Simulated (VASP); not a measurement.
# NbTe2 (Fm-3m) in VASP: single point with LDA

Aim: the single point of NbTe2 with LDA.

Everything below comes from runs of VASP 6.6.1. Logs are shortened: lines on timing, memory, paths and dates and some standing lists are left out, and cuts for length are marked.

## 1. The cell of the first run

The structure is cubic, space group Fm-3m (No. 225). Conventional cell: a = 6.831 Å, b = 6.831 Å, c = 6.831 Å, α = 90.00°, β = 90.00°, γ = 90.00°. Within 3.9 Å of Nb (site symmetry m-3m) lie 8 Te at 2.96 Å. Within 3.9 Å of Te (site symmetry -43m) lie 4 Nb at 2.96 Å and 6 Te at 3.42 Å.

## 2. Single point, LDA, collinear spin

File INCAR:

```
PREC = Accurate ; ENCUT = 500
EDIFF = 1E-6 ; ISMEAR = 0
SIGMA = 0.05 ; LREAL = F
LASPH = T ; NELM = 200
ALGO = Normal ; ISIF = 2
LWAVE = F ; LCHARG = F
ISPIN = 2 ; MAGMOM = 1 0 0
LORBIT = 11 ; LMAXMIX = 4
GGA = CA ; NBANDS = 24
GGA_COMPAT = F
```

File KPOINTS:

```
regular mesh
0
Gamma
  5 5 5
```

File POSCAR:

```
NbTe2
1.0
    0.0000000000      3.4153846100      3.4153846100
    3.4153846100      0.0000000000      3.4153846100
    3.4153846100      3.4153846100      0.0000000000
Nb Te
1 2
Direct
    0.0000000000      0.0000000000      0.0000000000
    0.2500000000      0.2500000000      0.2500000000
    0.7500000000      0.7500000000      0.7500000000
```

Potentials or basis: VASP PAW LDA potentials, release 64 (Nb_sv, Te).

Launch:

```bash
cat potpaw_LDA.64/Nb_sv/POTCAR potpaw_LDA.64/Te/POTCAR > POTCAR
mpirun -np 1 vasp_std > vasp.out
```

OUTCAR:

```text
PREC = Accurate
   ENCUT = 500
   EDIFF = 1E-6
   ISMEAR = 0
   LREAL = F
   LASPH = T
   NELM = 200
   ISIF = 2
   ISPIN = 2
   LORBIT = 11
   GGA = CA

 ion  position               nearest neighbor table
   1  0.000  0.000  0.000-   3 2.96   3 2.96   3 2.96   2 2.96   3 2.96   2 2.96   2 2.96   2 2.96

   2  0.250  0.250  0.250-   1 2.96   1 2.96   1 2.96   1 2.96   3 3.42   3 3.42   3 3.42   3 3.42
                             3 3.42   3 3.42
   3  0.750  0.750  0.750-   1 2.96   1 2.96   1 2.96   1 2.96   2 3.42   2 3.42   2 3.42   2 3.42
                             2 3.42   2 3.42

  LATTYP: Found a face centered cubic cell.
 ALAT       =     6.8307692200

  Lattice vectors:

 A1 = (   0.0000000000,   3.4153846100,   3.4153846100)
 A2 = (   3.4153846100,   0.0000000000,   3.4153846100)
 A3 = (   3.4153846100,   3.4153846100,   0.0000000000)

Analysis of symmetry for initial positions (statically):
=====================================================================
 Subroutine PRICEL returns:
 Original cell was already a primitive cell.

 Routine SETGRP: Setting up the symmetry group for a
 face centered cubic supercell.

 Subroutine GETGRP returns: Found 48 space group operations
 (whereof 48 operations were pure point group operations)
 out of a pool of 48 trial point group operations.

The static configuration has the point symmetry O_h .

Analysis of symmetry for dynamics (positions and initial velocities):
=====================================================================
 Subroutine PRICEL returns:
 Original cell was already a primitive cell.

 Routine SETGRP: Setting up the symmetry group for a
 face centered cubic supercell.

 Subroutine GETGRP returns: Found 48 space group operations
 (whereof 48 operations were pure point group operations)
 out of a pool of 48 trial point group operations.

The dynamic configuration has the point symmetry O_h .

Analysis of structural, dynamic, and magnetic symmetry:
=====================================================================
 Subroutine PRICEL returns:
 Original cell was already a primitive cell.

 Routine SETGRP: Setting up the symmetry group for a
 face centered cubic supercell.

 Subroutine GETGRP returns: Found 48 space group operations
 (whereof 48 operations were pure point group operations)
 out of a pool of 48 trial point group operations.

The overall configuration has the point symmetry O_h .

 Subroutine INISYM returns: Found 48 space group operations
 (whereof 48 operations are pure point group operations),
 and found     1 'primitive' translations

----------------------------------------------------------------------------------------

                                     Primitive cell

  volume of cell :      79.6799

  direct lattice vectors                    reciprocal lattice vectors
     0.000000000  3.415384610  3.415384610    -0.146396397  0.146396397  0.146396397
     3.415384610  0.000000000  3.415384610     0.146396397 -0.146396397  0.146396397
     3.415384610  3.415384610  0.000000000     0.146396397  0.146396397 -0.146396397

  length of vectors
     4.830083236  4.830083236  4.830083236     0.253565997  0.253565997  0.253565997

  position of ions in fractional coordinates (direct lattice)
     0.000000000  0.000000000  0.000000000
     0.250000000  0.250000000  0.250000000
     0.750000000  0.750000000  0.750000000

  ion indices of the primitive-cell ions
   primitive index   ion index
                 1           1
                 2           2
                 3           3

----------------------------------------------------------------------------------------

 KPOINTS: regular mesh

Automatic generation of k-mesh.
 Grid dimensions read from file:
 generate k-points for:    5    5    5

 Generating k-lattice:

  Cartesian coordinates                     Fractional coordinates (reciprocal lattice)
    -0.029279279  0.029279279  0.029279279     0.200000000  0.000000000  0.000000000
     0.029279279 -0.029279279  0.029279279     0.000000000  0.200000000  0.000000000
     0.029279279  0.029279279 -0.029279279     0.000000000  0.000000000  0.200000000

  Length of vectors
     0.050713199  0.050713199  0.050713199

  Shift w.r.t. Gamma in fractional coordinates (k-lattice)
     0.000000000  0.000000000  0.000000000

 Subroutine IBZKPT returns following result:
 ===========================================

 Found     10 irreducible k-points:

 Following reciprocal coordinates:
            Coordinates               Weight
  0.000000  0.000000  0.000000      1.000000
  0.200000  0.000000  0.000000      8.000000
  0.400000  0.000000  0.000000      8.000000
  0.200000  0.200000  0.000000      6.000000
  0.400000  0.200000  0.000000     24.000000
 -0.400000  0.200000  0.000000     24.000000
 -0.200000  0.200000  0.000000     12.000000
  0.400000  0.400000  0.000000      6.000000
 -0.400000  0.400000  0.000000     12.000000
 -0.400000  0.400000  0.200000     24.000000
   k-points           NKPTS =     10   k-points in BZ     NKDIM =     10   number of bands    NBANDS=     24
   number of dos      NEDOS =    301   number of ions     NIONS =      3
   total plane-waves  NPLWV =  46656
   dimension x,y,z NGX =    36 NGY =   36 NGZ =   36
   dimension x,y,z NGXF=    72 NGYF=   72 NGZF=   72
   ions per type =               1   2
   NGX,Y,Z   is equivalent  to a cutoff of  12.39, 12.39, 12.39 a.u.
   NGXF,Y,Z  is equivalent  to a cutoff of  24.78, 24.78, 24.78 a.u.
 SYSTEM =  unknown system
   PREC   = accura    normal or accurate (medium, high low for compatibility)
   ISTART =      0    job   : 0-new  1-cont  2-samecut
   ICHARG =      2    charge: 1-file 2-atom 10-const
   ISPIN  =      2    spin polarized calculation?
   LNONCOLLINEAR =      F non collinear calculations
   LSORBIT =      F    spin-orbit coupling
   LASPH  =      T    aspherical Exc in radial PAW
   ENCUT  =  500.0 eV  36.75 Ry    6.06 a.u.   8.81  8.81  8.81*2*pi/ulx,y,z
   NELM   =    200;   NELMIN=  2; NELMDL= -5     # of ELM steps
   EDIFF  = 0.1E-05   stopping-criterion for ELM
   LREAL  =      F    real-space projection
   EDIFFG = 0.1E-04   stopping-criterion for IOM
   NSW    =      0    number of steps for IOM
   IBRION =     -1    ionic relax: 0-MD 1-quasi-New 2-CG
   NFREE  =      0    steps in history (QN), initial steepest desc. (CG)
   ISIF   =      2    stress and relaxation
   ISYM   =      2    0-nonsym 1-usesym 2-fastsym
   POTIM  = 0.5000    time-step for ionic-motion
   TEBEG  =    0.0;   TEEND  =   0.0 temperature during run
   PSTRESS=    0.0 pullay stress
   NELECT =      25.0000    total number of electrons
   NUPDOWN=      -1.0000    fix difference up-down
   EMIN   =  10.00;   EMAX   =-10.00  energy-range for DOS
   EFERMI =   0.00;   METHOD = LEGACY
   ISMEAR =     0;   SIGMA  =   0.05  broadening in eV -4-tet -1-fermi 0-gaus
   EFERMI_NEDOS =   21; number of points for ismear=-14 and -15
   IALGO  =     38    algorithm
   IMIX   =      4    mixing-type and parameters
     AMIX     =   0.40;   BMIX     =  1.00
     AMIX_MAG =   1.60;   BMIX_MAG =  1.00
  volume/ion in A,a.u.               =      26.56       179.24
  Fermi-wavevector in a.u.,A,eV,Ry     =   1.112428  2.102184 16.837154  1.237496
  Thomas-Fermi vector in A             =   2.249002
   LORBIT       =     11    0 simple, 1 ext, 2 COOP (PROOUT), +10 PAW based schemes
   GGA     = CA    functional components
   LHFCALC =     F    Hartree Fock is set to
   AEXX    =    0.0000 exact exchange contribution
   IVDW    =     0    specifies the selected vdW correction
   LEPSILON=     F    determine dielectric tensor
   LRPA    =     F    only Hartree local field effects (RPA)
 spin polarized calculation
 Gauss-broadening in eV      SIGMA  =   0.05
  energy-cutoff  :      500.00
  volume of cell :       79.68
 maximum number of plane-waves:      2085
   NGX = 17   NGY = 17   NGZ = 17

 number of electron      25.0000001 magnetization       1.5788923

 Free energy of the ion-electron system (eV)
  ---------------------------------------------------
  ext. energy  EPLUGINS =         0.00000000
  ---------------------------------------------------
  free energy    TOTEN  =       -18.87722231 eV

  energy without entropy =      -18.87168532  energy(sigma->0) =      -18.87445382

 E-fermi :   8.0851     XC(G=0): -10.3770

 val. band max:        8.0840877504   @ k =   0.4000   0.4000   0.0000
 cond. band min:       8.1008410362   @ k =   0.4000   0.2000   0.0000
 fundamental gap:      0.0167532858
 Fermi energy:         8.0851318376

 spin component 1

 k-point     1 :       0.0000    0.0000    0.0000
  band No.  band energies     occupation
      1     -47.0568      1.00000
      2     -23.3303      1.00000
      3     -23.3303      1.00000
      4     -23.3303      1.00000
      5      -5.2469      1.00000
      6      -1.3326      1.00000
[... 16 lines left out ...]
     23      15.8494      0.00000
     24      15.8495      0.00000

 k-point     2 :       0.2000    0.0000    0.0000
  band No.  band energies     occupation
      1     -47.0566      1.00000
      2     -23.3351      1.00000
      3     -23.3310      1.00000
      4     -23.3310      1.00000
      5      -4.9349      1.00000
      6      -1.9395      1.00000
[... 16 lines left out ...]
     23      16.2491      0.00000
     24      16.8401      0.00000

 k-point     3 :       0.4000    0.0000    0.0000
  band No.  band energies     occupation
      1     -47.0564      1.00000
      2     -23.3430      1.00000
      3     -23.3321      1.00000
      4     -23.3321      1.00000
      5      -4.1243      1.00000
      6      -3.0093      1.00000
[... 16 lines left out ...]
     23      17.5048      0.00000
     24      18.4210      0.00000
[... 136 lines left out ...]
 k-point     9 :      -0.4000    0.4000    0.0000
  band No.  band energies     occupation
      1     -47.0562      1.00000
      2     -23.3431      1.00000
      3     -23.3372      1.00000
      4     -23.3345      1.00000
      5      -3.5999      1.00000
      6      -3.0952      1.00000
[... 16 lines left out ...]
     23      16.3956      0.00000
     24      18.2836      0.00000

 k-point    10 :      -0.4000    0.4000    0.2000
  band No.  band energies     occupation
      1     -47.0563      1.00000
      2     -23.3414      1.00000
      3     -23.3378      1.00000
      4     -23.3343      1.00000
      5      -3.6625      1.00000
      6      -3.1357      1.00000
[... 16 lines left out ...]
     23      17.7591      0.00000
     24      17.8319      0.00000
 Fermi energy:         8.0851318376

 spin component 2

 k-point     1 :       0.0000    0.0000    0.0000
  band No.  band energies     occupation
      1     -46.3796      1.00000
      2     -22.5875      1.00000
      3     -22.5875      1.00000
      4     -22.5875      1.00000
      5      -5.1771      1.00000
      6      -1.3329      1.00000
[... 16 lines left out ...]
     23      16.1989      0.00000
     24      16.1989      0.00000

 k-point     2 :       0.2000    0.0000    0.0000
  band No.  band energies     occupation
      1     -46.3794      1.00000
      2     -22.5927      1.00000
      3     -22.5883      1.00000
      4     -22.5883      1.00000
      5      -4.8694      1.00000
      6      -1.9189      1.00000
[... 16 lines left out ...]
     23      16.5259      0.00000
     24      17.1776      0.00000

 k-point     3 :       0.4000    0.0000    0.0000
  band No.  band energies     occupation
      1     -46.3791      1.00000
      2     -22.6011      1.00000
      3     -22.5895      1.00000
      4     -22.5895      1.00000
      5      -4.0691      1.00000
      6      -2.9729      1.00000
[... 16 lines left out ...]
     23      17.6494      0.00000
     24      18.6766      0.00000
[... 136 lines left out ...]
 k-point     9 :      -0.4000    0.4000    0.0000
  band No.  band energies     occupation
      1     -46.3790      1.00000
      2     -22.6013      1.00000
      3     -22.5949      1.00000
      4     -22.5920      1.00000
      5      -3.5641      1.00000
      6      -3.0558      1.00000
[... 16 lines left out ...]
     23      16.6058      0.00000
     24      18.6040      0.00000

 k-point    10 :      -0.4000    0.4000    0.2000
  band No.  band energies     occupation
      1     -46.3790      1.00000
      2     -22.5994      1.00000
      3     -22.5956      1.00000
      4     -22.5918      1.00000
      5      -3.6208      1.00000
      6      -3.0987      1.00000
[... 16 lines left out ...]
     23      17.9631      0.00000
     24      17.9933      0.00000

------------------------ aborting loop because EDIFF is reached ----------------------------------------

  FORCE on cell =-STRESS in cart. coord.  units (eV):
  Direction    XX          YY          ZZ          XY          YZ          ZX
  --------------------------------------------------------------------------------------
  -------------------------------------------------------------------------------------
  Total       -1.7422653     -1.7422653     -1.7422653      0.0000000      0.0000000      0.0000000
  in kB      -35.0328947    -35.0328947    -35.0328947      0.0000000      0.0000000      0.0000000
  external PRESSURE =     -35.0328947 kB  Pullay stress =       0.0000000 kB

 VOLUME and BASIS-vectors are now :
 -----------------------------------------------------------------------------
  energy-cutoff  :      500.00
  volume of cell :       79.68
      direct lattice vectors                 reciprocal lattice vectors
     0.000000000  3.415384610  3.415384610    -0.146396397  0.146396397  0.146396397
     3.415384610  0.000000000  3.415384610     0.146396397 -0.146396397  0.146396397
     3.415384610  3.415384610  0.000000000     0.146396397  0.146396397 -0.146396397

 POSITION                                       TOTAL-FORCE (eV/Angst)
 -----------------------------------------------------------------------------------
      0.00000      0.00000      0.00000         0.000000      0.000000      0.000000
      1.70769      1.70769      1.70769         0.000000      0.000000      0.000000
      5.12308      5.12308      5.12308        -0.000000     -0.000000     -0.000000
 -----------------------------------------------------------------------------------
    total drift:                               -0.000000      0.000000      0.000000

  FREE ENERGIE OF THE ION-ELECTRON SYSTEM (eV)
  ---------------------------------------------------
  free  energy   TOTEN  =       -18.8772223142 eV

  energy  without entropy=      -18.8716853223  energy(sigma->0) =      -18.87445382

 total charge

# of ion       s       p       d       tot
------------------------------------------
    1        2.141   5.969   2.491  10.601
    2        1.390   1.954   0.062   3.405
    3        1.390   1.954   0.062   3.405
--------------------------------------------------
tot          4.920   9.876   2.614  17.411

 magnetization (x)

# of ion       s       p       d       tot
------------------------------------------
    1        0.018   0.012   1.088   1.118
    2       -0.003  -0.041   0.015  -0.030
    3       -0.003  -0.041   0.015  -0.030
--------------------------------------------------
tot          0.011  -0.069   1.117   1.059
```

Wall time 50 s (1 thread of Intel Xeon (Emerald Rapids), shared host); peak memory 0.19 GiB.

Results:

* Free energy: -18.8772 eV
* Pressure: -3.5 GPa
* Net moment: 1.58 μB per cell
* Site moments: Nb +1.12; Te -0.03 μB
* Valence electrons inside the program's atomic spheres: Nb 10.60; Te 3.40

Levels at points of the mesh, in eV from the Fermi level:
Spin up:
| k point | band 11 | band 12 | band 13 | band 14 | band 15 | band 16 |
| --- | --- | --- | --- | --- | --- | --- |
| (0.00, 0.00, 0.00) | -0.77 | -0.12 | -0.12 | -0.12 | 3.27 | 3.27 |
Spin down:
| k point | band 8 | band 9 | band 10 | band 11 | band 12 | band 13 | band 14 | band 15 | band 16 | band 17 |
| --- | --- | --- | --- | --- | --- | --- | --- | --- | --- | --- |
| (0.00, 0.00, 0.00) | -4.61 | -4.61 | -0.05 | -0.05 | -0.05 | 0.06 | 0.06 | 3.56 | 3.56 | 3.56 |

Caveat: the cell stands under tension; spin-orbit coupling is left out, which moves the levels of the heavy elements.
